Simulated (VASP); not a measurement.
Wanted: the native input for a VASP 6.6.1 run.

```
Task                   : single point
Functional             : PBE
Potentials or basis    : VASP PAW PBE potentials, release 64 (Fe)
Cutoff                 : 520 eV
k mesh                 : 15 × 15 × 15
Occupations            : gaussian, width 0.1 eV
Spin                   : no spin polarisation
Dipole correction      : no
Further INCAR settings : ALGO = Normal; EDIFF = 1e-07; NBANDS = 33
```

The structure of Fe lies in POSCAR:

```
Fe
1.0
    4.8526767651      2.8016942366      0.8108812728
   -4.8526767651      2.8016942366      0.8108812728
    0.0000000000     -5.6033884732      0.8108812728
Fe
6
Direct
    0.4685550537      0.2218340068      0.0666157755
    0.0666157755      0.4685550537      0.2218340068
    0.2218340068      0.0666157755      0.4685550537
    0.5314449463      0.7781659932      0.9333842245
    0.9333842245      0.5314449463      0.7781659932
    0.7781659932      0.9333842245      0.5314449463
```

These files were run (other wordings do the same):

INCAR

```
PREC = Accurate
ENCUT = 520
EDIFF = 1E-7
ISMEAR = 0
SIGMA = 0.1
LREAL = False
LASPH = True
NELM = 100
ALGO = Normal
ISIF = 2
LWAVE = False
LCHARG = True
GGA = PE
LELF = True
LVHAR = True
NBANDS = 33
```

KPOINTS

```
regular mesh
0
Gamma
  15 15 15
```

Potentials or basis: VASP PAW PBE potentials, release 64 (Fe).

The run is started by

```console
$ cat potpaw_PBE.64/Fe/POTCAR > POTCAR
$ mpirun -np 1 vasp_std > vasp.out
```

It gave:

The pressure is -0.7 GPa. The largest force is 0.009 eV/Å. The band gap on the k mesh is zero (bands 24 and 25 overlap by 0.97 eV).

Caveat: the run has no spin polarisation.

Wall time 18 min on 1 thread of Intel(R) Xeon(R) 6975P-C (Granite Rapids), on a shared host, peak memory 0.93 GiB.
